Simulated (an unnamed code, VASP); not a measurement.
## MgO in VASP and in the unnamed code

```
CELL_PARAMETERS angstrom
0.00000 2.12685 2.12685
2.12685 0.00000 2.12685
2.12685 2.12685 0.00000
ATOMIC_POSITIONS crystal
Mg 0.00000 0.00000 0.00000
O 0.50000 0.50000 0.50000
```

Alike in both runs: task single point; functional HSE06; k mesh 8 × 8 × 8; occupations gaussian, width 0.02 eV; no spin polarisation.

|  | VASP | unnamed code |
| --- | --- | --- |
| version | VASP 6.6.1 | unnamed code |
| potentials or method | VASP PAW PBE potentials, release 64 (Mg, O) | scalar-relativistic, plane waves, PAW |
| plane-wave cutoff (eV) | 520 | 420 |
| valence electrons in the cell | 8 | 16 |

```csv
,VASP,unnamed code,unnamed code less VASP
gap on the k mesh at the Fermi level (eV),6.13,6.17,+0.045
least direct gap on the mesh (eV),6.13,6.17,+0.045
pressure (GPa),-6.1,-5.7,+0.37
```

The functional is the same, so the differences come from potentials, cutoffs and numerics. VASP's potentials hold 8 valence electrons a cell and the unnamed code's 16, so a difference there can come from the potentials and not from the codes. The unnamed code's warnings: stress exchange threshold loose, stress scf threshold loose.

How long it took:

|  | VASP | unnamed code |
| --- | --- | --- |
| wall time | not given | 107 s |
| run on | 1 core | 2 threads |
| processor | Intel Xeon 8259CL | Intel Xeon Platinum 8259CL (Skylake/Cascade Lake) |
| launch command | `mpirun -np 1 vasp_std > vasp.out` | `dft run input.yaml --threads 2 --pin off --max-ram 5120MiB --backend cpu --events-out ev --progress --plain --runs-dir out` |

Each time is that of a single run on a shared host, so it is rough. A run may also have computed things that aren't shown. The unnamed code was a development build. These times show the scale of the cost.
